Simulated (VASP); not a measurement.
Write the native input for VASP 6.6.1 that does the following.

```yaml
Task: single point
Functional: RPBE
Potentials_or_basis: VASP PAW PBE potentials, release 64 (Fe)
Cutoff: 520 eV
k_mesh: 19 × 19 × 6
Occupations: fermi-dirac, width 0.1 eV
Spin: no spin polarisation
Dipole_correction: no
Further_INCAR_settings: ALGO = Normal; EDIFF = 1e-07; NBANDS = 24
```

The structure of Fe lies in POSCAR:

```
Fe
1.0
    2.4684335147      0.0000000000      0.0000000000
   -1.2342167574      2.1377261313      0.0000000000
    0.0000000000      0.0000000000      7.9460765503
Fe
4
Direct
    1.0000000000      1.0000000000      0.0000000000
    1.0000000000      1.0000000000      0.5000000000
    0.3333333333      0.6666666667      0.2500000000
    0.6666666667      0.3333333333      0.7500000000
```

One way to write it, as run:

INCAR

```
SYSTEM = Fe
PREC = Accurate ; ENCUT = 520
EDIFF = 1E-7 ; ISMEAR = -1
SIGMA = 0.1 ; LREAL = .FALSE.
LASPH = .TRUE. ; NELM = 60
ALGO = Normal ; ISIF = 2
LWAVE = .FALSE. ; LCHARG = .FALSE.
GGA = RP ; NBANDS = 24
```

KPOINTS

```
regular mesh
0
G
  19 19 6
  0 0 0
```

Potentials or basis: VASP PAW PBE potentials, release 64 (Fe).

Run with:

```sh
$ cat potpaw_PBE.64/Fe/POTCAR > POTCAR
$ mpirun -np 1 vasp_std > vasp.out
```

It gave:

```
Pressure               : -0.5 GPa
Band gap on the k mesh : zero (band 16 reaches 7.59 eV, above the bottom of band 17 at 5.95 eV)
```

Caveat: the PAW data sets were made with another functional, which shifts forces and pressure a little; the run has no spin polarisation.

Wall time 120 s on 1 thread of Intel Xeon 6975P-C, with other jobs on the host, peak memory 0.25 GiB.
